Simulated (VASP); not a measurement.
Set up this calculation in VASP 6.6.1, as the native input.

```
Task                   : single point
Functional             : PBEsol
Potentials or basis    : VASP PAW PBE potentials, release 64 (Ni_sv_GW, O)
Cutoff                 : 700 eV
k mesh                 : 12 × 12 × 6
Occupations            : gaussian, width 0.05 eV
Spin                   : no spin polarisation
Dipole correction      : no
Further INCAR settings : ALGO = Normal; EDIFF = 1e-06; NBANDS = 22
```

The structure of NiO2 lies in POSCAR:

```
NiO2
1.0
    2.7839850047      0.0000000000      0.0000000000
   -1.3919925024      2.4110017378      0.0000000000
    0.0000000000      0.0000000000      4.9726140668
Ni O
1 2
Direct
    0.0000000000      0.0000000000      0.5000000000
    0.6666666667      0.3333333333      0.6750910825
    0.3333333333      0.6666666667      0.3249089175
```

This cell differs from its parent crystal: atoms shifted along a free coordinate, c/a of the conventional cell at fixed volume 1.7861.

The input as run:

INCAR

```
PREC = Accurate
ENCUT = 700
EDIFF = 1E-6
ISMEAR = 0
SIGMA = 0.05
LREAL = F
LASPH = T
NELM = 120
ALGO = Normal
ISIF = 2
LWAVE = F
LCHARG = F
GGA = PS
NBANDS = 22
GGA_COMPAT = F
```

KPOINTS

```
Automatic mesh
0
Gamma
  12 12 6
```

Potentials or basis: VASP PAW PBE potentials, release 64 (Ni_sv_GW, O).

Command:

```console
$ cat potpaw_PBE.64/Ni_sv_GW/POTCAR potpaw_PBE.64/O/POTCAR > POTCAR
$ mpirun -np 1 vasp_std > vasp.out
```

Results of the run:

```yaml
Pressure: 9.1 GPa
Largest_force: 1.316 eV/Å
Band_gap_on_the_k_mesh: 1.08 eV (least direct gap 1.43 eV)
```

Caveat: the cell stands under pressure; the PAW data sets were made with another functional, which shifts forces and pressure a little; the run has no spin polarisation.

It took 2.3 min on 1 thread of AMD EPYC 7R43 64-Core Processor (Zen 3) (shared host), peak memory 0.24 GiB.
